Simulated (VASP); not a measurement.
# Al (Fm-3m) in VASP: elastic constants with PBEsol

Aim: the elastic constants of Al with PBEsol.

Everything below comes from runs of VASP 6.6.1. Logs are shortened: lines on timing, memory, paths and dates and some standing lists are left out, and cuts for length are marked.

## 1. The cell of the first run

It takes space group Fm-3m (No. 225, cubic). Conventional cell: a = 3.885 Å, b = 3.885 Å, c = 3.885 Å, α = 90.00°, β = 90.00°, γ = 90.00°. Within 3.6 Å of Al (site symmetry m-3m) lie 12 Al at 2.75 Å.

## 2. Elastic constants, PBEsol

The input, INCAR:

```
  PREC = Accurate
  ENCUT = 600
  EDIFF = 1E-8
  ISMEAR = -1
  SIGMA = 0.05
  LREAL = F
  LASPH = T
  NELM = 100
  ALGO = Normal
  ISIF = 3
  LWAVE = F
  LCHARG = F
  GGA = PS
  IBRION = 6
  NFREE = 2
  POTIM = 0.015
  NSW = 1
```

The input, KPOINTS:

```
Automatic mesh
0
Gamma
  24 24 24
```

The input, POSCAR:

```
Al
1.0
    0.0000000000      1.9424443200      1.9424443200
    1.9424443200      0.0000000000      1.9424443200
    1.9424443200      1.9424443200      0.0000000000
Al
1
Direct
    0.0000000000      0.0000000000      0.0000000000
```

Potentials or basis: VASP PAW PBE potentials, release 64 (Al).

The run is started by

```console
$ cat potpaw_PBE.64/Al/POTCAR > POTCAR
$ mpirun -np 1 vasp_std > vasp.out
```

OUTCAR:

```text
PREC = Accurate
   ENCUT = 600
   EDIFF = 1E-8
   ISMEAR = -1
   LREAL = F
   LASPH = T
   NELM = 100
   ISIF = 3
   GGA = PS
   IBRION = 6
   NFREE = 2
   POTIM = 0.015
   NSW = 1

 ion  position               nearest neighbor table
   1  0.000  0.000  0.000-

  LATTYP: Found a face centered cubic cell.
 ALAT       =     3.8848886400

  Lattice vectors:

 A1 = (   0.0000000000,   1.9424443200,   1.9424443200)
 A2 = (   1.9424443200,   0.0000000000,   1.9424443200)
 A3 = (   1.9424443200,   1.9424443200,   0.0000000000)

Analysis of symmetry for initial positions (statically):
=====================================================================
 Subroutine PRICEL returns:
 Original cell was already a primitive cell.

 Routine SETGRP: Setting up the symmetry group for a
 face centered cubic supercell.

 Subroutine GETGRP returns: Found 48 space group operations
 (whereof 48 operations were pure point group operations)
 out of a pool of 48 trial point group operations.

The static configuration has the point symmetry O_h .

Analysis of symmetry for dynamics (positions and initial velocities):
=====================================================================
 Subroutine PRICEL returns:
 Original cell was already a primitive cell.

 Routine SETGRP: Setting up the symmetry group for a
 face centered cubic supercell.

 Subroutine GETGRP returns: Found 48 space group operations
 (whereof 48 operations were pure point group operations)
 out of a pool of 48 trial point group operations.

The dynamic configuration has the point symmetry O_h .

 Subroutine INISYM returns: Found 48 space group operations
 (whereof 48 operations are pure point group operations),
 and found     1 'primitive' translations

----------------------------------------------------------------------------------------

                                     Primitive cell

  volume of cell :      14.6580

  direct lattice vectors                    reciprocal lattice vectors
     0.000000000  1.942444320  1.942444320    -0.257407636  0.257407636  0.257407636
     1.942444320  0.000000000  1.942444320     0.257407636 -0.257407636  0.257407636
     1.942444320  1.942444320  0.000000000     0.257407636  0.257407636 -0.257407636

  length of vectors
     2.747031101  2.747031101  2.747031101     0.445843103  0.445843103  0.445843103

  position of ions in fractional coordinates (direct lattice)
     0.000000000  0.000000000  0.000000000

  ion indices of the primitive-cell ions
   primitive index   ion index
                 1           1

----------------------------------------------------------------------------------------

 KPOINTS: Automatic mesh

Automatic generation of k-mesh.
 Grid dimensions read from file:
 generate k-points for:   24   24   24

 Generating k-lattice:

  Cartesian coordinates                     Fractional coordinates (reciprocal lattice)
    -0.010725318  0.010725318  0.010725318     0.041666667  0.000000000  0.000000000
     0.010725318 -0.010725318  0.010725318     0.000000000  0.041666667  0.000000000
     0.010725318  0.010725318 -0.010725318     0.000000000  0.000000000  0.041666667

  Length of vectors
     0.018576796  0.018576796  0.018576796

  Shift w.r.t. Gamma in fractional coordinates (k-lattice)
     0.000000000  0.000000000  0.000000000

 Subroutine IBZKPT returns following result:
 ===========================================

 Found    413 irreducible k-points:

 Following reciprocal coordinates:
            Coordinates               Weight
  0.000000  0.000000  0.000000      1.000000
  0.041667  0.000000  0.000000      8.000000
  0.083333  0.000000  0.000000      8.000000
  0.125000  0.000000  0.000000      8.000000
  0.166667  0.000000  0.000000      8.000000
  0.208333  0.000000  0.000000      8.000000
[... 16 lines left out ...]
  0.416667  0.041667  0.000000     24.000000
  0.458333  0.041667  0.000000     24.000000
 [... further k-points ...]
   k-points           NKPTS =    413   k-points in BZ     NKDIM =    413   number of bands    NBANDS=      5
   number of dos      NEDOS =    301   number of ions     NIONS =      1
   total plane-waves  NPLWV =  13824
   dimension x,y,z NGX =    24 NGY =   24 NGZ =   24
   dimension x,y,z NGXF=    48 NGYF=   48 NGZF=   48
   ions per type =               1
   NGX,Y,Z   is equivalent  to a cutoff of  14.52, 14.52, 14.52 a.u.
   NGXF,Y,Z  is equivalent  to a cutoff of  29.05, 29.05, 29.05 a.u.
 SYSTEM =  unknown system
   PREC   = accura    normal or accurate (medium, high low for compatibility)
   ISTART =      0    job   : 0-new  1-cont  2-samecut
   ICHARG =      2    charge: 1-file 2-atom 10-const
   ISPIN  =      1    spin polarized calculation?
   LNONCOLLINEAR =      F non collinear calculations
   LSORBIT =      F    spin-orbit coupling
   LASPH  =      T    aspherical Exc in radial PAW
   ENCUT  =  600.0 eV  44.10 Ry    6.64 a.u.   5.49  5.49  5.49*2*pi/ulx,y,z
   NELM   =    100;   NELMIN=  2; NELMDL= -5     # of ELM steps
   EDIFF  = 0.1E-07   stopping-criterion for ELM
   LREAL  =      F    real-space projection
   EDIFFG = 0.1E-06   stopping-criterion for IOM
   NSW    =     49    number of steps for IOM
   IBRION =      6    ionic relax: 0-MD 1-quasi-New 2-CG
   NFREE  =      2    steps in history (QN), initial steepest desc. (CG)
   ISIF   =      3    stress and relaxation
   ISYM   =      2    0-nonsym 1-usesym 2-fastsym
   POTIM  = 0.0150    time-step for ionic-motion
   TEBEG  =    0.0;   TEEND  =   0.0 temperature during run
   PSTRESS=    0.0 pullay stress
   NELECT =       3.0000    total number of electrons
   NUPDOWN=      -1.0000    fix difference up-down
   EMIN   =  10.00;   EMAX   =-10.00  energy-range for DOS
   EFERMI =   0.00;   METHOD = LEGACY
   ISMEAR =    -1;   SIGMA  =   0.05  broadening in eV -4-tet -1-fermi 0-gaus
   EFERMI_NEDOS =   21; number of points for ismear=-14 and -15
   IALGO  =     38    algorithm
   IMIX   =      4    mixing-type and parameters
     AMIX     =   0.40;   BMIX     =  1.00
     AMIX_MAG =   1.60;   BMIX_MAG =  1.00
  volume/ion in A,a.u.               =      14.66        98.92
  Fermi-wavevector in a.u.,A,eV,Ry     =   0.964769  1.823149 12.664020  0.930779
  Thomas-Fermi vector in A             =   2.094429
   LORBIT       =      0    0 simple, 1 ext, 2 COOP (PROOUT), +10 PAW based schemes
   GGA     = PS    functional components
   LHFCALC =     F    Hartree Fock is set to
   AEXX    =    0.0000 exact exchange contribution
   IVDW    =     0    specifies the selected vdW correction
   LEPSILON=     F    determine dielectric tensor
   LRPA    =     F    only Hartree local field effects (RPA)
 finite differences with symmetry
 non-spin polarized calculation
  energy-cutoff  :      600.00
  volume of cell :       14.66
 maximum number of plane-waves:       531
 NGX is ok and might be reduce to    24

--------------------------------------- Ionic step        1  -------------------------------------------

 number of electron       3.0000000 magnetization

 Free energy of the ion-electron system (eV)
  ---------------------------------------------------
  ext. energy  EPLUGINS =         0.00000000
  ---------------------------------------------------
  free energy    TOTEN  =        -4.04877151 eV

  energy without entropy =       -4.04593510  energy(sigma->0) =       -4.04735330

------------------------ aborting loop because EDIFF is reached ----------------------------------------

  FORCE on cell =-STRESS in cart. coord.  units (eV):
  Direction    XX          YY          ZZ          XY          YZ          ZX
  --------------------------------------------------------------------------------------
  -------------------------------------------------------------------------------------
  Total        0.9255525      0.9255525      0.9255525      0.0000000     -0.0000000      0.0000000
  in kB      101.1663092    101.1663092    101.1663092      0.0000000     -0.0000000      0.0000000
  external PRESSURE =     101.1663092 kB  Pullay stress =       0.0000000 kB
[... 86 lines left out ...]
  FREE ENERGIE OF THE ION-ELECTRON SYSTEM (eV)
  ---------------------------------------------------
  free  energy   TOTEN  =        -4.0328479230 eV

  energy  without entropy=       -4.0299244007  energy(sigma->0) =       -4.03138616

[... ionic steps 4 to 12 ...]

--------------------------------------- Ionic step       13  -------------------------------------------

 number of electron       3.0000000 magnetization

------------------------ aborting loop because EDIFF is reached ----------------------------------------
[... 65 lines left out ...]
--------------------------------------- Ionic step       15  -------------------------------------------

 number of electron       3.0000000 magnetization

 Free energy of the ion-electron system (eV)
  ---------------------------------------------------
  ext. energy  EPLUGINS =         0.00000000
  ---------------------------------------------------
  free energy    TOTEN  =        -4.04877152 eV

  energy without entropy =       -4.04593510  energy(sigma->0) =       -4.04735331

 E-fermi :   9.2568     XC(G=0): -10.6965

 val. band max:        9.2474563072   @ k =  -0.2500   0.2917   0.1250
 cond. band min:       9.2926227058   @ k =  -0.3750   0.4167   0.2083
 fundamental gap:      0.0451663985
 Fermi energy:         9.2567801496

 k-point     1 :       0.0000    0.0000    0.0000
  band No.  band energies     occupation
      1      -2.7339      2.00000
      2      22.5059      0.00000
      3      22.5059      0.00000
      4      22.5059      0.00000
      5      24.9409      0.00000
[... 177 lines left out ...]
 k-point    24 :       0.4583    0.0417    0.0000
  band No.  band energies     occupation
      1       2.9773      2.00000
      2       6.1225      2.00000
      3      20.2780      0.00000
      4      20.6803      0.00000
      5      21.7942      0.00000

 [... further k-points ...]
[... 5 lines left out ...]
  --------------------------------------------------------------------------------------
  -------------------------------------------------------------------------------------
  Total        0.9255527      0.9255527      0.9255527     -0.0000000     -0.0000000      0.0000000
  in kB      101.1663358    101.1663358    101.1663358     -0.0000000     -0.0000000      0.0000000
  external PRESSURE =     101.1663358 kB  Pullay stress =       0.0000000 kB
[... 16 lines left out ...]
  FREE ENERGIE OF THE ION-ELECTRON SYSTEM (eV)
  ---------------------------------------------------
  free  energy   TOTEN  =        -4.0487715158 eV

  energy  without entropy=       -4.0459351034  energy(sigma->0) =       -4.04735331

 INTERNAL STRAIN TENSORS FROM STRAINED CELLS
 ============================================

 INTERNAL STRAIN TENSOR FOR ION    1 for displacements in x,y,z  (eV/Angst):
          X           Y           Z          XY          YZ          ZX
  --------------------------------------------------------------------------------
  x     0.00000     0.00000     0.00000    -0.00000     0.00000     0.00000
  y    -0.00000    -0.00000     0.00000    -0.00000     0.00000     0.00000
  z     0.00000     0.00000    -0.00000    -0.00000     0.00000     0.00000

 INTERNAL STRAIN TENSORS FROM DISPLACED ATOMS
 ============================================

 INTERNAL STRAIN TENSOR FOR ION    1 for displacements in x,y,z  (eV/Angst):
          X           Y           Z          XY          YZ          ZX
  --------------------------------------------------------------------------------
  x     0.00000     0.00000     0.00000     0.00000     0.00000     0.00000
  y     0.00000     0.00000     0.00000     0.00000     0.00000     0.00000
  z     0.00000     0.00000     0.00000     0.00000     0.00000     0.00000

 Eigenvectors and eigenvalues of the dynamical matrix
 ----------------------------------------------------

   1 f/i=    0.000000 THz     0.000000 2PiTHz    0.000000 cm-1     0.000000 meV
             X         Y         Z           dx          dy          dz
      0.000000  0.000000  0.000000     0.707107    0.707107    0.000000

   2 f/i=    0.000000 THz     0.000000 2PiTHz    0.000000 cm-1     0.000000 meV
             X         Y         Z           dx          dy          dz
      0.000000  0.000000  0.000000    -0.707107    0.707107    0.000000

   3 f/i=    0.000000 THz     0.000000 2PiTHz    0.000000 cm-1     0.000000 meV
             X         Y         Z           dx          dy          dz
      0.000000  0.000000  0.000000     0.000000    0.000000    1.000000

--------------------------------------------------------------------------------------------------------

 ELASTIC MODULI CONTR FROM IONIC RELAXATION (kBar)
 Direction    XX          YY          ZZ          XY          YZ          ZX
 --------------------------------------------------------------------------------
 XX           0.0000      0.0000      0.0000      0.0000      0.0000      0.0000
 YY           0.0000      0.0000      0.0000      0.0000      0.0000      0.0000
 ZZ           0.0000      0.0000      0.0000      0.0000      0.0000      0.0000
 XY           0.0000      0.0000      0.0000      0.0000      0.0000      0.0000
 YZ           0.0000      0.0000      0.0000      0.0000      0.0000      0.0000
 ZX           0.0000      0.0000      0.0000      0.0000      0.0000      0.0000
 --------------------------------------------------------------------------------

 TOTAL ELASTIC MODULI (kBar)
 Direction    XX          YY          ZZ          XY          YZ          ZX
 --------------------------------------------------------------------------------
 XX        1710.4306    881.7053    881.7053     -0.0000      0.0000      0.0000
 YY         881.7053   1710.4306    881.7053      0.0000      0.0000     -0.0000
 ZZ         881.7053    881.7053   1710.4306      0.0000     -0.0000      0.0000
 XY          -0.0000      0.0000      0.0000    533.4720      0.0000      0.0000
 YZ           0.0000      0.0000     -0.0000      0.0000    533.4720     -0.0000
 ZX           0.0000     -0.0000      0.0000      0.0000     -0.0000    533.4720
 --------------------------------------------------------------------------------
```

Run time: 60 min. Hardware: 1 thread of Intel Xeon 8259CL, shared host; peak memory 0.64 GiB.

What came out:

```
Elastic constants C11, C12, C44 : 181, 98, 53 GPa
Voigt bulk modulus              : 126 GPa
```

Elastic tensor in Voigt notation (GPa, in the Cartesian axes of the cell as first typed):
```
181  98  98   0   0   0
 98 181  98   0   0   0
 98  98 181   0   0   0
  0   0   0  53   0   0
  0   0   0   0  53   0
  0   0   0   0   0  53
```

Clamped-ion elastic tensor (GPa):
```
181  98  98   0   0   0
 98 181  98   0   0   0
 98  98 181   0   0   0
  0   0   0  53   0   0
  0   0   0   0  53   0
  0   0   0   0   0  53
```

Note on the elastic constants: the cell is under a pressure of 10.1 GPa, the mean of the first three numbers on the first "in kB" line of OUTCAR. With IBRION = 6, VASP's tables follow a convention in which the nine constants of the upper-left block (C11, C12, …, C33) lack the cell's pressure, while stability, moduli and sound speeds follow from the slopes of stress against strain, which include it. So 10.1 GPa was added to those nine, and the others, such as C44, are unchanged. That makes C11 181 GPa in place of 171, and the Voigt bulk modulus 126 GPa in place of 116. The table in the OUTCAR excerpt is as VASP printed it.

Caveat: the cell is under stress, which shifts elastic constants; the PAW data sets were made with another functional, which shifts forces and pressure a little.
